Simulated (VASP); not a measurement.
# GeCl2 (Fm-3m) in VASP: notebook

GeCl2 is run at these levels: PBE; tasks: single point.

All numbers are computed with VASP 6.6.1; they aren't measurements. Logs are shortened: lines on timing, memory, paths and dates and some standing lists are left out, and cuts for length are marked.

**1. The cell of the first run**

Symmetry: Fm-3m, No. 225, cubic system. Conventional cell: a = 6.619 Å, b = 6.619 Å, c = 6.619 Å, α = 90.00°, β = 90.00°, γ = 90.00°. Within 3.8 Å of Ge (site symmetry m-3m) lie 8 Cl at 2.87 Å. Within 3.8 Å of Cl (site symmetry -43m) lie 4 Ge at 2.87 Å and 6 Cl at 3.31 Å.

**2. Single point, PBE**

INCAR

```
SYSTEM = GeCl2
PREC = Accurate
ENCUT = 500
EDIFF = 1E-6
ISMEAR = 0
SIGMA = 0.02
LREAL = .FALSE.
LASPH = .TRUE.
NELM = 120
ALGO = Normal
ISIF = 2
LWAVE = .FALSE.
LCHARG = .FALSE.
GGA = PE
NBANDS = 21
GGA_COMPAT = .FALSE.
```

KPOINTS

```
Automatic mesh
0
G
  6 6 6
  0 0 0
```

POSCAR

```
GeCl2
1.0
    0.0000000000      3.3096205066      3.3096205066
    3.3096205066      0.0000000000      3.3096205066
    3.3096205066      3.3096205066      0.0000000000
Ge Cl
1 2
Direct
    0.0000000000      0.0000000000      0.0000000000
    0.2500000000      0.2500000000      0.2500000000
    0.7500000000      0.7500000000      0.7500000000
```

Potentials or basis: VASP PAW PBE potentials, release 64 (Ge_d, Cl).

Launch:

```console
cat potpaw_PBE.64/Ge_d/POTCAR potpaw_PBE.64/Cl/POTCAR > POTCAR
mpirun -np 1 vasp_std > vasp.out
```

OUTCAR:

```text
SYSTEM = GeCl2
   PREC = Accurate
   ENCUT = 500
   EDIFF = 1E-6
   ISMEAR = 0
   LREAL = .FALSE.
   LASPH = .TRUE.
   NELM = 120
   ISIF = 2
   GGA = PE

 ion  position               nearest neighbor table
   1  0.000  0.000  0.000-
   2  0.250  0.250  0.250-
   3  0.750  0.750  0.750-

  LATTYP: Found a face centered cubic cell.
 ALAT       =     6.6192410132

  Lattice vectors:

 A1 = (   0.0000000000,   3.3096205066,   3.3096205066)
 A2 = (   3.3096205066,   0.0000000000,   3.3096205066)
 A3 = (   3.3096205066,   3.3096205066,   0.0000000000)

Analysis of symmetry for initial positions (statically):
=====================================================================
 Subroutine PRICEL returns:
 Original cell was already a primitive cell.

 Routine SETGRP: Setting up the symmetry group for a
 face centered cubic supercell.

 Subroutine GETGRP returns: Found 48 space group operations
 (whereof 48 operations were pure point group operations)
 out of a pool of 48 trial point group operations.

The static configuration has the point symmetry O_h .

Analysis of symmetry for dynamics (positions and initial velocities):
=====================================================================
 Subroutine PRICEL returns:
 Original cell was already a primitive cell.

 Routine SETGRP: Setting up the symmetry group for a
 face centered cubic supercell.

 Subroutine GETGRP returns: Found 48 space group operations
 (whereof 48 operations were pure point group operations)
 out of a pool of 48 trial point group operations.

The dynamic configuration has the point symmetry O_h .

 Subroutine INISYM returns: Found 48 space group operations
 (whereof 48 operations are pure point group operations),
 and found     1 'primitive' translations

----------------------------------------------------------------------------------------

                                     Primitive cell

  volume of cell :      72.5044

  direct lattice vectors                    reciprocal lattice vectors
     0.000000000  3.309620507  3.309620507    -0.151074723  0.151074723  0.151074723
     3.309620507  0.000000000  3.309620507     0.151074723 -0.151074723  0.151074723
     3.309620507  3.309620507  0.000000000     0.151074723  0.151074723 -0.151074723

  length of vectors
[... 71 lines left out ...]
   LSORBIT =      F    spin-orbit coupling
   LASPH  =      T    aspherical Exc in radial PAW
   ENCUT  =  500.0 eV  36.75 Ry    6.06 a.u.   8.53  8.53  8.53*2*pi/ulx,y,z
   NELM   =    120;   NELMIN=  2; NELMDL= -5     # of ELM steps
   EDIFF  = 0.1E-05   stopping-criterion for ELM
   LREAL  =      F    real-space projection
   EDIFFG = 0.1E-04   stopping-criterion for IOM
   NSW    =      0    number of steps for IOM
   IBRION =     -1    ionic relax: 0-MD 1-quasi-New 2-CG
   NFREE  =      0    steps in history (QN), initial steepest desc. (CG)
   ISIF   =      2    stress and relaxation
   ISYM   =      2    0-nonsym 1-usesym 2-fastsym
   POTIM  = 0.5000    time-step for ionic-motion
   TEBEG  =    0.0;   TEEND  =   0.0 temperature during run
   PSTRESS=    0.0 pullay stress
   NELECT =      28.0000    total number of electrons
   NUPDOWN=      -1.0000    fix difference up-down
   EMIN   =  10.00;   EMAX   =-10.00  energy-range for DOS
   EFERMI =   0.00;   METHOD = LEGACY
   ISMEAR =     0;   SIGMA  =   0.02  broadening in eV -4-tet -1-fermi 0-gaus
   EFERMI_NEDOS =   21; number of points for ismear=-14 and -15
   IALGO  =     38    algorithm
   IMIX   =      4    mixing-type and parameters
     AMIX     =   0.40;   BMIX     =  1.00
     AMIX_MAG =   1.60;   BMIX_MAG =  1.00
  volume/ion in A,a.u.               =      24.17       163.09
  Fermi-wavevector in a.u.,A,eV,Ry     =   1.192173  2.252880 19.337643  1.421277
  Thomas-Fermi vector in A             =   2.328218
   LORBIT       =      0    0 simple, 1 ext, 2 COOP (PROOUT), +10 PAW based schemes
   GGA     = PE    functional components
   LHFCALC =     F    Hartree Fock is set to
   AEXX    =    0.0000 exact exchange contribution
   IVDW    =     0    specifies the selected vdW correction
   LEPSILON=     F    determine dielectric tensor
   LRPA    =     F    only Hartree local field effects (RPA)
 non-spin polarized calculation
 Gauss-broadening in eV      SIGMA  =   0.02
  energy-cutoff  :      500.00
  volume of cell :       72.50
 maximum number of plane-waves:      1868
 NGX is ok and might be reduce to    36

 number of electron      27.9999991 magnetization

 Free energy of the ion-electron system (eV)
  ---------------------------------------------------
  ext. energy  EPLUGINS =         0.00000000
  ---------------------------------------------------
  free energy    TOTEN  =       -10.06427768 eV

  energy without entropy =      -10.06427768  energy(sigma->0) =      -10.06427768

 E-fermi :   1.8282     XC(G=0):  -8.9617

 val. band max:        1.6499963898   @ k =   0.5000   0.0000   0.0000
 cond. band min:       4.3255865552   @ k =   0.1667   0.1667   0.0000
 fundamental gap:      2.6755901654
 Fermi energy:         1.8282002080

 k-point     1 :       0.0000    0.0000    0.0000
  band No.  band energies     occupation
      1     -22.4303      2.00000
      2     -22.4303      2.00000
      3     -22.4293      2.00000
      4     -22.4293      2.00000
      5     -22.4293      2.00000
      6     -12.8296      2.00000
[... 373 lines left out ...]
     20      12.5147      0.00000
     21      13.0887      0.00000

------------------------ aborting loop because EDIFF is reached ----------------------------------------

  FORCE on cell =-STRESS in cart. coord.  units (eV):
  Direction    XX          YY          ZZ          XY          YZ          ZX
  --------------------------------------------------------------------------------------
  -------------------------------------------------------------------------------------
  Total       -0.0625664     -0.0625664     -0.0625664      0.0000000      0.0000000      0.0000000
  in kB       -1.3825693     -1.3825693     -1.3825693      0.0000000      0.0000000      0.0000000
  external PRESSURE =      -1.3825693 kB  Pullay stress =       0.0000000 kB

 VOLUME and BASIS-vectors are now :
 -----------------------------------------------------------------------------
  energy-cutoff  :      500.00
  volume of cell :       72.50
      direct lattice vectors                 reciprocal lattice vectors
     0.000000000  3.309620507  3.309620507    -0.151074723  0.151074723  0.151074723
     3.309620507  0.000000000  3.309620507     0.151074723 -0.151074723  0.151074723
     3.309620507  3.309620507  0.000000000     0.151074723  0.151074723 -0.151074723

 POSITION                                       TOTAL-FORCE (eV/Angst)
 -----------------------------------------------------------------------------------
      0.00000      0.00000      0.00000        -0.000000      0.000000     -0.000000
      1.65481      1.65481      1.65481        -0.000000     -0.000000     -0.000000
      4.96443      4.96443      4.96443         0.000000      0.000000      0.000000
 -----------------------------------------------------------------------------------
    total drift:                               -0.000000      0.000000      0.000000

  FREE ENERGIE OF THE ION-ELECTRON SYSTEM (eV)
  ---------------------------------------------------
  free  energy   TOTEN  =       -10.0642776753 eV

  energy  without entropy=      -10.0642776753  energy(sigma->0) =      -10.06427768
```

OSZICAR:

```text
N       E                     dE             d eps       ncg     rms          rms(c)
DAV:   1     0.233297255033E+03    0.23330E+03   -0.13366E+04   861   0.233E+03
DAV:   2     0.222022033073E+02   -0.21110E+03   -0.19874E+03   794   0.608E+02
DAV:   3    -0.935790572574E+01   -0.31560E+02   -0.31256E+02   787   0.132E+02
DAV:   4    -0.106696779770E+02   -0.13118E+01   -0.13107E+01   812   0.305E+01
DAV:   5    -0.107081952486E+02   -0.38517E-01   -0.38514E-01   899   0.561E+00    0.512E+00
DAV:   6    -0.100827389747E+02    0.62546E+00   -0.15179E+00   902   0.748E+00    0.296E+00
DAV:   7    -0.100609113406E+02    0.21828E-01   -0.30146E-01   884   0.254E+00    0.174E+00
DAV:   8    -0.100665007156E+02   -0.55894E-02   -0.56228E-02   881   0.227E+00    0.360E-01
DAV:   9    -0.100639263807E+02    0.25743E-02   -0.11092E-02   934   0.862E-01    0.900E-02
DAV:  10    -0.100641957340E+02   -0.26935E-03   -0.10554E-03   812   0.202E-01    0.556E-02
DAV:  11    -0.100642744168E+02   -0.78683E-04   -0.83053E-05   807   0.598E-02    0.351E-02
DAV:  12    -0.100642771838E+02   -0.27670E-05   -0.12416E-05   792   0.452E-02    0.148E-02
DAV:  13    -0.100642776753E+02   -0.49152E-06   -0.63090E-06   782   0.264E-02
   1 F= -.10064278E+02 E0= -.10064278E+02  d E =-.693059E-38
```

stdout:

```text
POSCAR found type information on POSCAR GeCl
 POSCAR found :  2 types and       3 ions
 scaLAPACK will be used
 LDA part: xc-table for (Slater+PW92), standard interpolation
 POSCAR, INCAR and KPOINTS ok, starting setup
 FFT: planning ... GRIDC
 FFT: planning ... GRID_SOFT
 FFT: planning ... GRID
 WAVECAR not read
 entering main loop
```

Wall time 30 s (1 thread of Intel Xeon 8481C, shared host); peak memory 0.2 GiB.

Results:

```yaml
Free_energy: -10.0643 eV
Pressure: -0.1 GPa
Band_gap_on_the_k_mesh: 2.68 eV (least direct gap 3.08 eV)
```

Levels at points of the mesh, in eV from the valence-band top:
```
           k point  band 12  band 13  band 14  band 15  band 16  band 17
(0.00, 0.00, 0.00)    -1.29    -1.29    -1.29     2.91     2.91     2.91
(0.50, 0.00, 0.00)    -1.84    -1.84     0.00     4.25     4.25     4.76
(0.50, 0.50, 0.00)    -0.48    -0.48    -0.15     2.93     5.20     5.20
```

A k mesh can miss the band edges.

**3. Single point, PBE, collinear spin**

This run uses another cell than the first one, of 23.44 Å³/atom.

INCAR

```
SYSTEM = GeCl2
PREC = Accurate
ENCUT = 500
EDIFF = 1E-6
ISMEAR = 0
SIGMA = 0.02
LREAL = .False.
LASPH = .True.
NELM = 200
ALGO = Normal
ISIF = 2
LWAVE = .False.
LCHARG = .False.
ISPIN = 2
MAGMOM = 1 1 1
LORBIT = 11
GGA = PE
NBANDS = 25
GGA_COMPAT = .False.
```

KPOINTS

```
Automatic mesh
0
Gamma
  6 6 6
  0 0 0
```

POSCAR

```
GeCl2
1.0
    0.0000000000      3.2761877106      3.2761877106
    3.2761877106      0.0000000000      3.2761877106
    3.2761877106      3.2761877106      0.0000000000
Ge Cl
1 2
Direct
    0.0000000000      0.0000000000      0.0000000000
    0.2500000000      0.2500000000      0.2500000000
    0.7500000000      0.7500000000      0.7500000000
```

Potentials or basis: VASP PAW PBE potentials, release 64 (Ge_d, Cl).

Launch:

```console
cat potpaw_PBE.64/Ge_d/POTCAR potpaw_PBE.64/Cl/POTCAR > POTCAR
mpirun -np 1 vasp_std > vasp.out
```

OUTCAR:

```text
SYSTEM = GeCl2
   PREC = Accurate
   ENCUT = 500
   EDIFF = 1E-6
   ISMEAR = 0
   LREAL = .False.
   LASPH = .True.
   NELM = 200
   ISIF = 2
   ISPIN = 2
   LORBIT = 11
   GGA = PE

 ion  position               nearest neighbor table
   1  0.000  0.000  0.000-
   2  0.250  0.250  0.250-
   3  0.750  0.750  0.750-

  LATTYP: Found a face centered cubic cell.
 ALAT       =     6.5523754212

  Lattice vectors:

 A1 = (   0.0000000000,   3.2761877106,   3.2761877106)
 A2 = (   3.2761877106,   0.0000000000,   3.2761877106)
 A3 = (   3.2761877106,   3.2761877106,   0.0000000000)

Analysis of symmetry for initial positions (statically):
=====================================================================
 Subroutine PRICEL returns:
 Original cell was already a primitive cell.

 Routine SETGRP: Setting up the symmetry group for a
[... 643 lines left out ...]
      4     -22.0758      1.00000
      5     -22.0758      1.00000
      6     -12.7142      1.00000
[... 437 lines left out ...]
     24      15.1262      0.00000
     25      17.6562      0.00000

------------------------ aborting loop because EDIFF is reached ----------------------------------------

  FORCE on cell =-STRESS in cart. coord.  units (eV):
  Direction    XX          YY          ZZ          XY          YZ          ZX
  --------------------------------------------------------------------------------------
  -------------------------------------------------------------------------------------
  Total        0.6020227      0.6020227      0.6020227      0.0000000      0.0000000     -0.0000000
  in kB       13.7147246     13.7147246     13.7147246      0.0000000      0.0000000     -0.0000000
  external PRESSURE =      13.7147246 kB  Pullay stress =       0.0000000 kB

 VOLUME and BASIS-vectors are now :
 -----------------------------------------------------------------------------
  energy-cutoff  :      500.00
  volume of cell :       70.33
      direct lattice vectors                 reciprocal lattice vectors
     0.000000000  3.276187711  3.276187711    -0.152616408  0.152616408  0.152616408
     3.276187711  0.000000000  3.276187711     0.152616408 -0.152616408  0.152616408
     3.276187711  3.276187711  0.000000000     0.152616408  0.152616408 -0.152616408

 POSITION                                       TOTAL-FORCE (eV/Angst)
 -----------------------------------------------------------------------------------
      0.00000      0.00000      0.00000         0.000000      0.000000      0.000000
      1.63809      1.63809      1.63809        -0.000000     -0.000000      0.000000
      4.91428      4.91428      4.91428         0.000000     -0.000000     -0.000000
 -----------------------------------------------------------------------------------
    total drift:                               -0.000000      0.000000      0.000000

  FREE ENERGIE OF THE ION-ELECTRON SYSTEM (eV)
  ---------------------------------------------------
  free  energy   TOTEN  =       -10.0544069625 eV

  energy  without entropy=      -10.0544069625  energy(sigma->0) =      -10.05440696

 total charge

# of ion       s       p       d       tot
------------------------------------------
    1        1.435   0.443  10.011  11.888
    2        1.609   3.494   0.000   5.104
    3        1.609   3.494   0.000   5.104
--------------------------------------------------
tot          4.654   7.431  10.011  22.096

 magnetization (x)

# of ion       s       p       d       tot
------------------------------------------
    1        0.000   0.000   0.000   0.000
    2       -0.000   0.000   0.000   0.000
    3       -0.000   0.000   0.000   0.000
--------------------------------------------------
tot         -0.000   0.000   0.000   0.000
```

OSZICAR:

```text
N       E                     dE             d eps       ncg     rms          rms(c)
DAV:   1     0.230759856728E+03    0.23076E+03   -0.12481E+04  2021   0.192E+03
DAV:   2     0.236757157476E+02   -0.20708E+03   -0.19142E+03  1827   0.546E+02
DAV:   3    -0.866367690673E+01   -0.32339E+02   -0.31918E+02  1941   0.117E+02
DAV:   4    -0.997558643753E+01   -0.13119E+01   -0.13100E+01  1957   0.263E+01
DAV:   5    -0.100071801487E+02   -0.31594E-01   -0.31586E-01  2051   0.438E+00    0.957E+00
DAV:   6    -0.998834629412E+01    0.18834E-01   -0.14422E+00  1854   0.686E+00    0.418E+00
DAV:   7    -0.100465763511E+02   -0.58230E-01   -0.27155E-01  1759   0.292E+00    0.252E+00
DAV:   8    -0.100512925207E+02   -0.47162E-02   -0.24410E-02  1868   0.102E+00    0.127E+00
DAV:   9    -0.100531911757E+02   -0.18987E-02   -0.60412E-03  1922   0.590E-01    0.510E-01
DAV:  10    -0.100541509674E+02   -0.95979E-03   -0.10705E-03  1749   0.219E-01    0.882E-02
DAV:  11    -0.100542835039E+02   -0.13254E-03   -0.10675E-04  1955   0.753E-02    0.521E-02
DAV:  12    -0.100543980814E+02   -0.11458E-03   -0.10499E-04  1669   0.587E-02    0.241E-02
DAV:  13    -0.100544065259E+02   -0.84445E-05   -0.98607E-06  1785   0.243E-02    0.789E-03
DAV:  14    -0.100544069625E+02   -0.43661E-06   -0.10091E-06  1526   0.802E-03
   1 F= -.10054407E+02 E0= -.10054407E+02  d E =-.123696E-14  mag=     0.0000
```

stdout:

```text
POSCAR found type information on POSCAR GeCl
 POSCAR found :  2 types and       3 ions
 scaLAPACK will be used
 LDA part: xc-table for (Slater+PW92), standard interpolation
 POSCAR, INCAR and KPOINTS ok, starting setup
 FFT: planning ... GRIDC
 FFT: planning ... GRID_SOFT
 FFT: planning ... GRID
 WAVECAR not read
 entering main loop
```

Run time: 62 s. Hardware: 1 thread of AMD EPYC (Zen 3), shared host; peak memory 0.22 GiB.

Results:

| Item | Value |
| --- | --- |
| Free energy | -10.0544 eV |
| Pressure | 1.4 GPa |
| Band gap on the k mesh | 2.62 eV (least direct gap 3.17 eV) |
| Net moment | 0.00 μB per cell |
| Valence electrons inside the program's atomic spheres | Ge 11.89; Cl 5.10 |

**4. Single point, PBE**

This run uses another cell than the first one, of 22.72 Å³/atom.

INCAR

```
PREC = Accurate
ENCUT = 500
EDIFF = 1E-6
ISMEAR = -5
SIGMA = 0.02
LREAL = False
LASPH = True
NELM = 120
ALGO = Normal
ISIF = 2
LWAVE = False
LCHARG = False
GGA = PE
NBANDS = 21
GGA_COMPAT = False
```

KPOINTS

```
regular mesh
0
Gamma
  6 6 6
```

POSCAR

```
GeCl2
1.0
    0.0000000000      3.2420582734      3.2420582734
    3.2420582734      0.0000000000      3.2420582734
    3.2420582734      3.2420582734      0.0000000000
Ge Cl
1 2
Direct
    0.0000000000      0.0000000000      0.0000000000
    0.2500000000      0.2500000000      0.2500000000
    0.7500000000      0.7500000000      0.7500000000
```

Launch:

```console
cat potpaw_PBE.64/Ge_d/POTCAR potpaw_PBE.64/Cl/POTCAR > POTCAR
mpirun -np 1 vasp_std > vasp.out
```

Wall time 17 s (1 thread of Intel Xeon 8481C, shared host); peak memory 0.2 GiB.

It converged, with:

| Property | Result |
| --- | --- |
| Free energy | -10.0236 eV |
| Pressure | 3.0 GPa |
| Band gap on the k mesh | 2.54 eV (least direct gap 3.27 eV) |

Levels at points of the mesh, in eV from the valence-band top:
```csv
k point,band 11,band 12,band 13,band 14,band 15,band 16,band 17,band 18
"(0.00, 0.00, 0.00)",-2.87,-1.55,-1.55,-1.55,2.77,2.77,2.77,8.16
"(0.50, 0.00, 0.00)",-2.88,-2.18,-2.18,0.00,4.30,4.30,4.97,8.88
"(0.50, 0.50, 0.00)",-1.35,-0.66,-0.66,-0.30,2.97,5.36,5.36,7.62
```

A k mesh can miss the band edges.

(Continued in part 2 of 2.)
